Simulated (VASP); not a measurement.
# GaP (mS16) (C2/m) in VASP: single point with PBEsol

Aim: the single point of GaP (mS16) with PBEsol.

All numbers are computed with VASP 6.6.1; they aren't measurements. Logs are shortened: lines on timing, memory, paths and dates and some standing lists are left out, and cuts for length are marked.

## Step 1: The cell of the first run

It takes space group C2/m (No. 12, monoclinic). The conventional cell has a = 4.824 Å, b = 4.621 Å, c = 9.159 Å, α = 90.00°, β = 102.65°, γ = 90.00°. Ga (site symmetry m) has 6 P at 2.32 to 2.56 Å and 2 Ga at 2.58 to 2.61 Å within 3.1 Å. Within 3.1 Å of Ga (site symmetry m) lie 6 P at 2.32 to 2.63 Å and 2 Ga at 2.61 to 2.75 Å. P (site symmetry m) has 2 P at 2.24 to 2.63 Å and 6 Ga at 2.32 to 2.63 Å within 3.0 Å. P (site symmetry m) has 6 Ga at 2.32 to 2.45 Å and 2 P at 2.63 to 2.97 Å within 3.1 Å.

## Step 2: Single point, PBEsol

Contents of INCAR:

```
  PREC = Accurate
  ENCUT = 520
  EDIFF = 1E-6
  ISMEAR = 0
  SIGMA = 0.1
  LREAL = False
  LASPH = True
  NELM = 100
  ALGO = Normal
  ISIF = 2
  LWAVE = False
  LCHARG = True
  GGA = PS
  LELF = True
  LVHAR = True
  NBANDS = 46
```

Contents of KPOINTS:

```
regular mesh
0
Gamma
  12 12 6
```

Contents of POSCAR:

```
GaP
1.0
    2.4121190797     -2.3106655772      0.0059134990
    2.4121190797      2.3106655772      0.0059134990
   -2.0273795758      0.0000000000      8.9313616545
Ga P
4 4
Direct
    0.0560741970      0.0560741970      0.3683559557
    0.9439258030      0.9439258030      0.6316440443
    0.2319987715      0.2319987715      0.1183643335
    0.7680012285      0.7680012285      0.8816356665
    0.5608957528      0.5608957528      0.3890226672
    0.4391042472      0.4391042472      0.6109773328
    0.7334083307      0.7334083307      0.1358327789
    0.2665916693      0.2665916693      0.8641672211
```

Potentials or basis: VASP PAW PBE potentials, release 64 (Ga_d, P).

On the command line:

```sh
$ cat potpaw_PBE.64/Ga_d/POTCAR potpaw_PBE.64/P/POTCAR > POTCAR
$ mpirun -np 1 vasp_std > vasp.out
```

OUTCAR:

```text
PREC = Accurate
   ENCUT = 520
   EDIFF = 1E-6
   ISMEAR = 0
   LREAL = False
   LASPH = True
   NELM = 100
   ISIF = 2
   GGA = PS

 ion  position               nearest neighbor table
   1  0.056  0.056  0.368-   5 2.32   5 2.32   7 2.35   5 2.40   5 2.44   6 2.56   2 2.58   3 2.61

   2  0.944  0.944  0.632-   6 2.32   6 2.32   8 2.35   6 2.40   6 2.44   5 2.56   1 2.58   4 2.61

   3  0.232  0.232  0.118-   7 2.32   7 2.32   8 2.37   7 2.39   7 2.45   1 2.61   5 2.63   4 2.75

   4  0.768  0.768  0.882-   8 2.32   8 2.32   7 2.37   8 2.39   8 2.45   2 2.61   6 2.63   3 2.75

   5  0.561  0.561  0.389-   6 2.24   1 2.32   1 2.32   1 2.40   1 2.44   2 2.56   7 2.63   3 2.63

   6  0.439  0.439  0.611-   5 2.24   2 2.32   2 2.32   2 2.40   2 2.44   1 2.56   8 2.63   4 2.63

   7  0.733  0.733  0.136-   3 2.32   3 2.32   1 2.35   4 2.37   3 2.39   3 2.45   5 2.63
   8  0.267  0.267  0.864-   4 2.32   4 2.32   2 2.35   3 2.37   4 2.39   4 2.45   6 2.63

  LATTYP: Found a base centered monoclinic cell.
 ALAT       =     4.8242526568
 B/A-ratio  =     0.9579372150
 C/A-ratio  =     1.8984442285
 COS(beta)  =    -0.2189726787

  Lattice vectors:

 A1 = (   2.4121190797,  -2.3106655772,   0.0059134990)
 A2 = (   2.4121190797,   2.3106655772,   0.0059134990)
 A3 = (  -2.0273795758,   0.0000000000,   8.9313616545)

Analysis of symmetry for initial positions (statically):
=====================================================================
 Subroutine PRICEL returns:
 Original cell was already a primitive cell.

 Routine SETGRP: Setting up the symmetry group for a
 base centered monoclinic supercell.

 Subroutine GETGRP returns: Found  4 space group operations
 (whereof  4 operations were pure point group operations)
 out of a pool of  4 trial point group operations.

The static configuration has the point symmetry C_2h.

Analysis of symmetry for dynamics (positions and initial velocities):
=====================================================================
 Subroutine PRICEL returns:
 Original cell was already a primitive cell.

 Routine SETGRP: Setting up the symmetry group for a
 base centered monoclinic supercell.

 Subroutine GETGRP returns: Found  4 space group operations
[... 116 lines left out ...]
   LREAL  =      F    real-space projection
   EDIFFG = 0.1E-04   stopping-criterion for IOM
   NSW    =      0    number of steps for IOM
   IBRION =     -1    ionic relax: 0-MD 1-quasi-New 2-CG
   NFREE  =      0    steps in history (QN), initial steepest desc. (CG)
   ISIF   =      2    stress and relaxation
   ISYM   =      2    0-nonsym 1-usesym 2-fastsym
   POTIM  = 0.5000    time-step for ionic-motion
   TEBEG  =    0.0;   TEEND  =   0.0 temperature during run
   PSTRESS=    0.0 pullay stress
   NELECT =      72.0000    total number of electrons
   NUPDOWN=      -1.0000    fix difference up-down
   EMIN   =  10.00;   EMAX   =-10.00  energy-range for DOS
   EFERMI =   0.00;   METHOD = LEGACY
   ISMEAR =     0;   SIGMA  =   0.10  broadening in eV -4-tet -1-fermi 0-gaus
   EFERMI_NEDOS =   21; number of points for ismear=-14 and -15
   IALGO  =     38    algorithm
   IMIX   =      4    mixing-type and parameters
     AMIX     =   0.40;   BMIX     =  1.00
     AMIX_MAG =   1.60;   BMIX_MAG =  1.00
  volume/ion in A,a.u.               =      12.45        84.03
  Fermi-wavevector in a.u.,A,eV,Ry     =   1.469188  2.776362 29.368346  2.158513
  Thomas-Fermi vector in A             =   2.584595
   LORBIT       =      0    0 simple, 1 ext, 2 COOP (PROOUT), +10 PAW based schemes
   GGA     = PS    functional components
   LHFCALC =     F    Hartree Fock is set to
   AEXX    =    0.0000 exact exchange contribution
   IVDW    =     0    specifies the selected vdW correction
   LEPSILON=     F    determine dielectric tensor
   LRPA    =     F    only Hartree local field effects (RPA)
 non-spin polarized calculation
 Gauss-broadening in eV      SIGMA  =   0.10
  energy-cutoff  :      520.00
  volume of cell :       99.62
 maximum number of plane-waves:      2712
 NGX is ok and might be reduce to    28
   NGX = 13   NGY = 13   NGZ = 35

 number of electron      71.9999987 magnetization

 Free energy of the ion-electron system (eV)
  ---------------------------------------------------
  ext. energy  EPLUGINS =         0.00000000
  ---------------------------------------------------
  free energy    TOTEN  =       -33.71288073 eV

  energy without entropy =      -33.70497042  energy(sigma->0) =      -33.70892558

 E-fermi :  11.0293     XC(G=0): -12.7313

 val. band max:       11.0022799197   @ k =  -0.3333   0.5000   0.3333
 cond. band min:      11.0311383783   @ k =  -0.3333   0.4167   0.3333
 fundamental gap:      0.0288584586
 Fermi energy:        11.0292729177

 k-point     1 :       0.0000    0.0000    0.0000
  band No.  band energies     occupation
      1      -5.8920      2.00000
      2      -4.9922      2.00000
      3      -4.9372      2.00000
      4      -4.8443      2.00000
      5      -4.6581      2.00000
      6      -4.5949      2.00000
[... 1165 lines left out ...]
     45      16.6430      0.00000
     46      17.1096      0.00000

 [... further k-points ...]

------------------------ aborting loop because EDIFF is reached ----------------------------------------

  FORCE on cell =-STRESS in cart. coord.  units (eV):
  Direction    XX          YY          ZZ          XY          YZ          ZX
  --------------------------------------------------------------------------------------
  -------------------------------------------------------------------------------------
  Total       26.6152353     26.5169098     26.5873761      0.0000000      0.0000000      0.0159666
  in kB      428.0709604    426.4895236    427.6228804      0.0000000      0.0000000      0.2568022
  external PRESSURE =     427.3944548 kB  Pullay stress =       0.0000000 kB

 VOLUME and BASIS-vectors are now :
 -----------------------------------------------------------------------------
  energy-cutoff  :      520.00
  volume of cell :       99.62
      direct lattice vectors                 reciprocal lattice vectors
     2.412119080 -2.310665577  0.005913499     0.207171325 -0.216387869  0.047026974
     2.412119080  2.310665577  0.005913499     0.207171325  0.216387869  0.047026974
    -2.027379576  0.000000000  8.931361654    -0.000274338  0.000000000  0.111902737

 POSITION                                       TOTAL-FORCE (eV/Angst)
 -----------------------------------------------------------------------------------
     -0.47628      0.00000      3.29058        -0.000319      0.000000     -0.001394
      3.27314      0.00000      5.65261         0.000319      0.000000      0.001394
      0.87925      0.00000      1.05990         0.001072      0.000000     -0.008789
      1.91761      0.00000      7.88329        -0.001072      0.000000      0.008789
      1.91720      0.00000      3.48114        -0.008307      0.000000      0.019414
      0.87966      0.00000      5.46205         0.008307      0.000000     -0.019414
      3.26275      0.00000      1.22185         0.002323      0.000000     -0.004153
     -0.46589      0.00000      7.72134        -0.002323      0.000000      0.004153
 -----------------------------------------------------------------------------------
    total drift:                                0.000000      0.000000      0.000000

  FREE ENERGIE OF THE ION-ELECTRON SYSTEM (eV)
  ---------------------------------------------------
  free  energy   TOTEN  =       -33.7128807340 eV

  energy  without entropy=      -33.7049704163  energy(sigma->0) =      -33.70892558
```

OSZICAR:

```text
N       E                     dE             d eps       ncg     rms          rms(c)
DAV:   1     0.686069098761E+03    0.68607E+03   -0.31786E+04 24420   0.275E+03
DAV:   2     0.824908457679E+02   -0.60358E+03   -0.57975E+03 22768   0.663E+02
DAV:   3    -0.272482115033E+02   -0.10974E+03   -0.10598E+03 25154   0.190E+02
DAV:   4    -0.343214026820E+02   -0.70732E+01   -0.69388E+01 27828   0.486E+01
DAV:   5    -0.345648184586E+02   -0.24342E+00   -0.24278E+00 31220   0.900E+00    0.119E+01
DAV:   6    -0.338284761942E+02    0.73634E+00   -0.14441E+00 32600   0.225E+01    0.698E+00
DAV:   7    -0.337252527844E+02    0.10322E+00   -0.70904E-01 40210   0.910E+00    0.111E+00
DAV:   8    -0.337121889772E+02    0.13064E-01   -0.14140E-01 33672   0.722E+00    0.790E-01
DAV:   9    -0.337130119291E+02   -0.82295E-03   -0.19497E-02 29118   0.191E+00    0.167E-01
DAV:  10    -0.337128676193E+02    0.14431E-03   -0.37113E-03 29038   0.115E+00    0.678E-02
DAV:  11    -0.337128578979E+02    0.97214E-05   -0.83212E-04 31484   0.688E-01    0.273E-02
DAV:  12    -0.337128779190E+02   -0.20021E-04   -0.29449E-04 29322   0.178E-01    0.129E-02
DAV:  13    -0.337128802779E+02   -0.23589E-05   -0.35702E-05 26940   0.677E-02    0.101E-02
DAV:  14    -0.337128807340E+02   -0.45610E-06   -0.52678E-06 20404   0.432E-02
   1 F= -.33712881E+02 E0= -.33708926E+02  d E =-.791032E-02
```

Run time: 12 min. Hardware: 1 thread of Intel Xeon Platinum 8488C (Sapphire Rapids), shared host; peak memory 0.82 GiB.

What came out:

```
Free energy            : -33.7129 eV
Pressure               : 42.7 GPa
Largest force          : 0.021 eV/Å
Band gap on the k mesh : zero (band 36 reaches 12.92 eV, above the bottom of band 37 at 8.13 eV)
```

Forces in eV/Å, atoms in the order of the input:
```
Ga   0.000  0.000 -0.001
Ga   0.000  0.000  0.001
Ga   0.001  0.000 -0.009
Ga  -0.001  0.000  0.009
P   -0.008  0.000  0.019
P    0.008  0.000 -0.019
P    0.002  0.000 -0.004
P   -0.002  0.000  0.004
```

Stress tensor (GPa, compression positive):
```
42.81  0.00  0.03
 0.00 42.65  0.00
 0.03  0.00 42.76
```

Caveat: the PAW data sets were made with another functional, which shifts forces and pressure a little.
